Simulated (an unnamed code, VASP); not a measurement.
## Two plane-wave programs on In3GaSb2N2

```
In Ga Sb N
1.0
     6.65947    0.00000    0.00000
    -3.32973    5.76727    0.00000
     0.00000    0.00000    4.96424
In Ga Sb N
3 1 2 2
Direct
  0.50000 0.00000 0.50000
  0.00000 0.50000 0.50000
  0.50000 0.50000 0.50000
  0.00000 0.00000 0.00000
  0.33333 0.66667 0.50000
  0.66667 0.33333 0.50000
  0.33333 0.66667 0.00000
  0.66667 0.33333 0.00000
```

Alike in both runs: task relaxation of cell and atoms; functional PBE; k mesh 2 × 2 × 3; occupations gaussian, width 0.15 eV; no spin polarisation.

```csv
,VASP,unnamed code
version,VASP 6.6.1,unnamed code
potentials or method,"VASP PAW PBE potentials, release 64 (In_d, Ga_d, Sb_d_GW, N)","scalar-relativistic, plane waves, PAW"
plane-wave cutoff (eV),700,420
valence electrons in the cell,92,92
```

```csv
,VASP,unnamed code,unnamed code less VASP
"gap on the k mesh at the Fermi level, each at its own relaxed structure (eV)",none,none,-
relaxed volume (Å³/atom),41.98,42.75,+0.774
relaxed length of the cell vector where the two differ most in proportion (Å),9.725,9.831,+0.1059
```

A gap of «none» marks a metal or a gap that the smearing closes.

The k mesh is coarse, so the values compare programs but aren't converged. Spin-orbit coupling is off throughout. Noted on VASP's run: the volume moved by over 15 %.

Time and hardware:

- unnamed code: 38 s of wall time on 1 thread of an Intel Xeon 6975P-C (Granite Rapids), started by `dft run input.yaml --threads 1 --pin off --max-ram 2560MiB --backend cpu --events-out ev --progress --plain --runs-dir out`.

Each time is that of a single run on a shared host, so it is rough. The unnamed code's time covers its whole relaxation, of 15 steps. The unnamed code was a development build. These times show the scale of the cost.
